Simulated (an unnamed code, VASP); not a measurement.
## One calculation of GaHgS, two programs

File INCAR:

```
SYSTEM = GaHgS
  PREC = Accurate
  ENCUT = 600
  EDIFF = 1E-6
  ISMEAR = 0
  SIGMA = 0.2
  LREAL = .False.
  LASPH = .True.
  NELM = 60
  ALGO = Normal
  ISIF = 3
  LWAVE = .False.
  LCHARG = .False.
  GGA = PE
  IBRION = 2
  NSW = 80
  EDIFFG = -0.025
```

KPOINTS

```
Automatic mesh
0
Gamma
  6 6 2
  0 0 0
```

POSCAR

```
GaHgS
1.0
    3.5575607265     -0.0290761441      0.0614332105
   -0.0290761441      3.4836891614     -0.0095547309
    0.2032315413     -0.0316086798     11.8282812280
Ga Hg S
2 2 2
Direct
    0.4489172745      0.4820534123     -0.0062031676
    0.5020505737      0.5116149393      0.5033337419
    0.4727677240      0.4437524441      0.2532548194
    0.4956572044      0.5252267157      0.7553484147
    0.0452118994     -0.0021469198     -0.0132552152
    0.0353953240      0.0394994084      0.5075214068
```

Input for the unnamed code:

```yaml
crystal:
  lattice:
    - [3.5575607265, -0.0290761441, 0.0614332105]
    - [-0.0290761441, 3.4836891614, -0.0095547309]
    - [0.2032315413, -0.0316086798, 11.828281228]
  atoms:
    - { symbol: Ga, position: [0.4489172745, 0.4820534123, -0.0062031676] }
    - { symbol: Ga, position: [0.5020505737, 0.5116149393, 0.5033337419] }
    - { symbol: Hg, position: [0.472767724, 0.4437524441, 0.2532548194] }
    - { symbol: Hg, position: [0.4956572044, 0.5252267157, 0.7553484147] }
    - { symbol: S, position: [0.0452118994, -0.0021469198, -0.0132552152] }
    - { symbol: S, position: [0.035395324, 0.0394994084, 0.5075214068] }
basis:
  ecutwfc: 420
kpoints:
  mp_grid: { grid: [6, 6, 2] }
hamiltonian:
  xc: pbe
scf:
  occupations: { method: gaussian, width: 0.2 }
  lower_state_search: "off"
output:
  forces: true
  stress: true
  eigenvalues: true
relax:
  adjacent_minimum: "off"
  f_tol: 0.025
  max_steps: 60
  cell: { stress_tol: 0.25 }
```

Change from the starting cell: cell x2, atoms moved at random (sigma 0.15 Å) and cell strained at random (1.5 %), then relaxed without symmetry.

Alike in both runs: task relaxation of cell and atoms; functional PBE; k mesh 6 × 6 × 2; occupations gaussian, width 0.2 eV; no spin polarisation.

```csv
,VASP,unnamed code
version,VASP 6.6.1,unnamed code
potentials or method,"VASP PAW PBE potentials, release 64 (Ga_d, Hg, S), cutoff 600 eV","scalar-relativistic, plane waves, PAW"
valence electrons in the cell,62,78
```

VASP gave:

| Quantity | Value |
| --- | --- |
| gap on the k mesh at the Fermi level, each at its own relaxed structure (eV) | none |
| relaxed volume (Å³/atom) | 24.73 |
| relaxed cell length with the largest relative difference (Å) | 11.796 |

What did the unnamed code give for the same quantities?

gap on the k mesh at the Fermi level, each at its own relaxed structure (eV): none; relaxed volume (Å³/atom): 24.71; relaxed cell length with the largest relative difference (Å): 11.789.

A gap of «none» marks a metal or a gap that the smearing closes. VASP's potentials hold 62 valence electrons a cell and the unnamed code's 78, so a difference there can come from the potentials and not from the codes.

Spin-orbit coupling is off throughout.

Time and hardware:

|  | unnamed code | VASP |
| --- | --- | --- |
| wall time | 159 s | not given |
| run on | 1 thread | 1 core |
| processor | Arm Neoverse V1 | virtual AMD Turin |
| launch command | `dft run input.yaml --threads 1 --pin off --max-ram 2048MiB --backend cpu --events-out ev --progress --plain --runs-dir out` | `mpirun -np 1 vasp_std > vasp.out` |

Each time is that of a single run on a shared host, so it is rough. The unnamed code's time covers its whole relaxation, of 6 steps. The unnamed code was a development build.
